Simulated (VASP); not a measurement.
# Bi (P2/m) in VASP: single point with r2SCAN

Aim: the single point of Bi with r2SCAN.

Everything below comes from runs of VASP 6.6.1. Logs are shortened: lines on timing, memory, paths and dates and some standing lists are left out, and cuts for length are marked.

## Step 1: The cell of the first run

The structure is monoclinic, space group P2/m (No. 10). Conventional cell: a = 3.238 Å, b = 3.222 Å, c = 6.444 Å, α = 90.00°, β = 90.72°, γ = 90.00°. Bi (site symmetry m) has 6 Bi at 3.03 to 3.44 Å within 4.0 Å.

## Step 2: Single point, r2SCAN

Input file POSCAR:

```
Bi
1.0
    3.2383762500      0.0000000000      0.0000000000
    0.0000000000      3.2216433200      0.0000000000
   -0.0804548800      0.0000000000      6.4438887900
Bi
2
Direct
    0.4557527498      0.0000000000      0.2504221104
    0.5434761567      0.0000000000      0.7185407307
```

Input file INCAR.step1:

```
ALGO = Normal
EDIFF = 1E-4
ENCUT = 520
GGA = PE
ISMEAR = 0
LASPH = True
LCHARG = False
LREAL = False
LWAVE = True
NBANDS = 22
NELM = 100
PREC = Accurate
SIGMA = 0.1
```

Input file INCAR.step2:

```
ALGO = Normal
EDIFF = 1E-6
ENCUT = 520
ISIF = 2
ISMEAR = 0
ISTART = 1
LASPH = True
LCHARG = True
LELF = True
LMIXTAU = True
LREAL = False
LVHAR = True
LWAVE = False
METAGGA = R2SCAN
NBANDS = 22
NELM = 100
PREC = Accurate
SIGMA = 0.1
```

Input file KPOINTS:

```
k-points
0
Gamma
  9 9 5
```

Potentials or basis: VASP PAW PBE potentials, release 64 (Bi_d).

The run is started by

```console
$ cat potpaw_PBE.64/Bi_d/POTCAR > POTCAR
$ cp INCAR.step1 INCAR
$ mpirun -np 1 vasp_std > vasp.out
$ cp INCAR.step2 INCAR
$ mpirun -np 1 vasp_std > vasp.out
```

OUTCAR:

```text
EDIFF = 1E-6
   ENCUT = 520
   ISIF = 2
   ISMEAR = 0
   ISTART = 1
   LASPH = True
   LREAL = False
   METAGGA = R2SCAN
   NELM = 100
   PREC = Accurate

 ion  position               nearest neighbor table
   1  0.456  0.000  0.250-   2 3.03   2 3.44
   2  0.543  0.000  0.719-   1 3.03   1 3.44

  LATTYP: Found a simple monoclinic cell.
 ALAT       =     3.2383762500
 B/A-ratio  =     0.9948329259
 C/A-ratio  =     1.9900068833
 COS(beta)  =    -0.0124844814

  Lattice vectors:

 A1 = (   3.2383762500,   0.0000000000,   0.0000000000)
 A2 = (   0.0000000000,   3.2216433200,   0.0000000000)
 A3 = (  -0.0804548800,   0.0000000000,   6.4438887900)

Analysis of symmetry for initial positions (statically):
=====================================================================
 Subroutine PRICEL returns:
 Original cell was already a primitive cell.

 Routine SETGRP: Setting up the symmetry group for a
 simple monoclinic supercell.

 Subroutine GETGRP returns: Found  4 space group operations
 (whereof  2 operations were pure point group operations)
 out of a pool of  4 trial point group operations.

The static configuration has the point symmetry C_1h.
 The point group associated with its full space group is C_2h.

Analysis of symmetry for dynamics (positions and initial velocities):
=====================================================================
 Subroutine PRICEL returns:
 Original cell was already a primitive cell.

 Routine SETGRP: Setting up the symmetry group for a
 simple monoclinic supercell.

 Subroutine GETGRP returns: Found  4 space group operations
 (whereof  2 operations were pure point group operations)
 out of a pool of  4 trial point group operations.

The dynamic configuration has the point symmetry C_1h.
 The point group associated with its full space group is C_2h.

 Subroutine INISYM returns: Found  4 space group operations
 (whereof  2 operations are pure point group operations),
 and found     1 'primitive' translations

----------------------------------------------------------------------------------------

                                     Primitive cell

  volume of cell :      67.2284

[... 80 lines left out ...]
   ISTART =      1    job   : 0-new  1-cont  2-samecut
   ICHARG =      0    charge: 1-file 2-atom 10-const
   ISPIN  =      1    spin polarized calculation?
   LNONCOLLINEAR =      F non collinear calculations
   LSORBIT =      F    spin-orbit coupling
   LASPH  =      T    aspherical Exc in radial PAW
   ENCUT  =  520.0 eV  38.22 Ry    6.18 a.u.   6.02  5.99 11.98*2*pi/ulx,y,z
   NELM   =    100;   NELMIN=  2; NELMDL=  0     # of ELM steps
   EDIFF  = 0.1E-05   stopping-criterion for ELM
   LREAL  =      F    real-space projection
   EDIFFG = 0.1E-04   stopping-criterion for IOM
   NSW    =      0    number of steps for IOM
   IBRION =     -1    ionic relax: 0-MD 1-quasi-New 2-CG
   NFREE  =      0    steps in history (QN), initial steepest desc. (CG)
   ISIF   =      2    stress and relaxation
   ISYM   =      2    0-nonsym 1-usesym 2-fastsym
   POTIM  = 0.5000    time-step for ionic-motion
   TEBEG  =    0.0;   TEEND  =   0.0 temperature during run
   PSTRESS=    0.0 pullay stress
   NELECT =      30.0000    total number of electrons
   NUPDOWN=      -1.0000    fix difference up-down
   EMIN   =  10.00;   EMAX   =-10.00  energy-range for DOS
   EFERMI =   0.00;   METHOD = LEGACY
   ISMEAR =     0;   SIGMA  =   0.10  broadening in eV -4-tet -1-fermi 0-gaus
   EFERMI_NEDOS =   21; number of points for ismear=-14 and -15
   IALGO  =     38    algorithm
   IMIX   =      4    mixing-type and parameters
     AMIX     =   0.40;   BMIX     =  1.00
     AMIX_MAG =   1.60;   BMIX_MAG =  1.00
  volume/ion in A,a.u.               =      33.61       226.84
  Fermi-wavevector in a.u.,A,eV,Ry     =   1.251020  2.364085 21.293818  1.565051
  Thomas-Fermi vector in A             =   2.384987
   LORBIT       =      0    0 simple, 1 ext, 2 COOP (PROOUT), +10 PAW based schemes
   METAGGA = R2SCAN    functional components
   LHFCALC =     F    Hartree Fock is set to
   AEXX    =    0.0000 exact exchange contribution
   IVDW    =     0    specifies the selected vdW correction
   LEPSILON=     F    determine dielectric tensor
   LRPA    =     F    only Hartree local field effects (RPA)
 non-spin polarized calculation
 Gauss-broadening in eV      SIGMA  =   0.10
  energy-cutoff  :      520.00
  volume of cell :       67.23
 maximum number of plane-waves:      1839
   NGX = 13   NGY = 11   NGZ = 23

 number of electron      30.0000014 magnetization

 Free energy of the ion-electron system (eV)
  ---------------------------------------------------
  ext. energy  EPLUGINS =         0.00000000
  ---------------------------------------------------
  free energy    TOTEN  =      -116.82619850 eV

  energy without entropy =     -116.82146223  energy(sigma->0) =     -116.82383037

 E-fermi :   6.7755     XC(G=0): -10.4796

 val. band max:        6.7689993047   @ k =  -0.4444   0.3333   0.2000
 cond. band min:       6.7993085260   @ k =  -0.2222   0.1111   0.4000
 fundamental gap:      0.0303092213
 Fermi energy:         6.7754703696

 k-point     1 :       0.0000    0.0000    0.0000
  band No.  band energies     occupation
      1     -16.9747      2.00000
      2     -16.9499      2.00000
      3     -16.9325      2.00000
      4     -16.6753      2.00000
      5     -16.6731      2.00000
      6     -16.6147      2.00000
[... 589 lines left out ...]
     21      13.9615      0.00000
     22      14.5031      0.00000

 [... further k-points ...]

------------------------ aborting loop because EDIFF is reached ----------------------------------------

  FORCE on cell =-STRESS in cart. coord.  units (eV):
  Direction    XX          YY          ZZ          XY          YZ          ZX
  --------------------------------------------------------------------------------------
  -------------------------------------------------------------------------------------
  Total        0.5905640      0.5596307      1.4422304      0.0000000      0.0000000      0.0361394
  in kB       14.0742333     13.3370368     34.3710210      0.0000000      0.0000000      0.8612694
  external PRESSURE =      20.5940970 kB  Pullay stress =       0.0000000 kB

 VOLUME and BASIS-vectors are now :
 -----------------------------------------------------------------------------
  energy-cutoff  :      520.00
  volume of cell :       67.23
      direct lattice vectors                 reciprocal lattice vectors
     3.238376250  0.000000000  0.000000000     0.308796731  0.000000000  0.003855468
     0.000000000  3.221643320  0.000000000     0.000000000  0.310400594  0.000000000
    -0.080454880  0.000000000  6.443888790     0.000000000  0.000000000  0.155185794

 POSITION                                       TOTAL-FORCE (eV/Angst)
 -----------------------------------------------------------------------------------
      1.45575      0.00000      1.61369        -0.028578      0.000000     -0.435293
      1.70217      0.00000      4.63020         0.028578      0.000000      0.435293
 -----------------------------------------------------------------------------------
    total drift:                               -0.000016      0.000000      0.000006

  FREE ENERGIE OF THE ION-ELECTRON SYSTEM (eV)
  ---------------------------------------------------
  free  energy   TOTEN  =      -116.8261984999 eV

  energy  without entropy=     -116.8214622337  energy(sigma->0) =     -116.82383037
```

OUTCAR.step1:

```text
EDIFF = 1E-4
   ENCUT = 520
   GGA = PE
   ISMEAR = 0
   LASPH = True
[... 825 lines left out ...]
 -----------------------------------------------------------------------------------
      1.45575      0.00000      1.61369        -0.049815      0.000000     -0.527368
      1.70217      0.00000      4.63020         0.049815      0.000000      0.527368
 -----------------------------------------------------------------------------------
    total drift:                               -0.000016     -0.000000      0.000006

  FREE ENERGIE OF THE ION-ELECTRON SYSTEM (eV)
  ---------------------------------------------------
  free  energy   TOTEN  =        -7.6276621226 eV

  energy  without entropy=       -7.6228629544  energy(sigma->0) =       -7.62526254
```

OSZICAR.step1:

```text
N       E                     dE             d eps       ncg     rms          rms(c)
DAV:   1     0.309614563847E+03    0.30961E+03   -0.16221E+04  5066   0.167E+03
DAV:   2     0.185580141657E+02   -0.29106E+03   -0.28353E+03  5126   0.444E+02
DAV:   3    -0.673810960639E+01   -0.25296E+02   -0.25032E+02  6218   0.144E+02
DAV:   4    -0.759408477535E+01   -0.85598E+00   -0.85562E+00  6174   0.289E+01
DAV:   5    -0.762940085734E+01   -0.35316E-01   -0.35315E-01  7178   0.528E+00    0.864E-01
DAV:   6    -0.762680126005E+01    0.25996E-02   -0.17288E-02  6678   0.144E+00    0.514E-01
DAV:   7    -0.762746263737E+01   -0.66138E-03   -0.95373E-03  6822   0.114E+00    0.119E-01
DAV:   8    -0.762765821908E+01   -0.19558E-03   -0.11338E-03  5922   0.370E-01    0.143E-02
DAV:   9    -0.762766212260E+01   -0.39035E-05   -0.44054E-05  3526   0.584E-02
   1 F= -.76276621E+01 E0= -.76252625E+01  d E =-.479917E-02
```

Wall time 5.1 min (1 thread of Oxide Virtual Turin-like, shared host); peak memory 0.23 GiB.

What came out:

```yaml
Free_energy: -116.8262 eV
Pressure: 2.1 GPa
Largest_force: 0.436 eV/Å
Band_gap_on_the_k_mesh: zero (bands 15 and 16 overlap by 5.77 eV)
```

Forces on the atoms (eV/Å):
```
Bi  -0.029  0.000 -0.435
Bi   0.029  0.000  0.435
```

Caveat: the PAW data sets were made with another functional, which shifts forces and pressure a little; spin-orbit coupling is left out, which moves the levels of the heavy elements.

The gap in the log of VASP goes by the Fermi energy; the results here count the filled bands.